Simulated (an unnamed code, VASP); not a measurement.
## Two plane-wave programs on TiH

Contents of INCAR:

```
  PREC = Accurate
  ENCUT = 520
  EDIFF = 1E-7
  ISMEAR = 0
  SIGMA = 0.15
  LREAL = False
  LASPH = True
  NELM = 60
  ALGO = Normal
  ISIF = 2
  LWAVE = False
  LCHARG = False
  NBANDS = 14
```

The input KPOINTS:

```
regular mesh
0
Gamma
  18 18 18
```

POSCAR

```
TiH
1.0
    0.0000000000      2.0516219871      2.0516219871
    2.1952355262      0.0000000000      2.0516219871
    2.1952355262      2.0516219871      0.0000000000
Ti H
1 1
Direct
   -0.0005727448      0.0005727448      0.0005727448
    0.5271979928      0.4728020072      0.4728020072
```

Input for the unnamed code:

```yaml
crystal:
  lattice:
    - [0.0, 2.0516219871, 2.0516219871]
    - [2.1952355262, 0.0, 2.0516219871]
    - [2.1952355262, 2.0516219871, 0.0]
  atoms:
    - { symbol: Ti, position: [-0.0005727448, 0.0005727448, 0.0005727448] }
    - { symbol: H, position: [0.5271979928, 0.4728020072, 0.4728020072] }
basis:
  ecutwfc: 520.0
kpoints:
  mp_grid: { grid: [18, 18, 18] }
hamiltonian:
  xc: lda
scf:
  occupations: { method: gaussian, width: 0.15 }
output:
  forces: true
  stress: true
  eigenvalues: true
```

Change from the starting cell: mode 4 frozen in at -0.112 Å, normal strain along x +0.0700.

Alike in both runs: task single point; functional LDA; k mesh 18 × 18 × 18; occupations gaussian, width 0.15 eV; no spin polarisation.

|  | VASP | unnamed code |
| --- | --- | --- |
| version | VASP 6.6.1 | unnamed code |
| potentials or method | VASP PAW LDA potentials, release 64 (Ti_sv, H) | scalar-relativistic, plane waves, PAW |
| plane-wave cutoff (eV) | 520 | 520 |
| valence electrons in the cell | 13 | 13 |

```tsv
	VASP	unnamed code	unnamed code less VASP
gap on the k mesh at the Fermi level (eV)	none	none	-
pressure (GPa)	-9.1	-9.2	-0.13
traceless stress, the component that is largest in VASP (GPa)	1.92	1.93	+0.008
rms of the force components (eV/Å)	0.055	0.054	-0.0012
```

LDA's correlation is that of Perdew and Zunger in VASP and of Perdew and Wang (1992) in the unnamed code. Atom by atom the forces differ by 0.001 eV/Å (rms over components). A gap of «none» marks a metal or a gap that the smearing closes.

Cost of the runs:

|  | unnamed code | VASP |
| --- | --- | --- |
| wall time | 4.5 s | not given |
| run on | 1 thread | 1 core |
| processor | AMD EPYC 9R45 (Zen 5) | Intel Xeon 6975P-C (Granite Rapids) |
| launch command | `dft run input.yaml --threads 1 --pin off --max-ram 2048MiB --backend cpu --events-out ev --progress --plain --runs-dir out` | `mpirun -np 1 vasp_std > vasp.out` |

Each run was timed once on a shared host, so it is rough. A time includes anything else that the run computed. The unnamed code was a development build. These times show the scale of the cost.
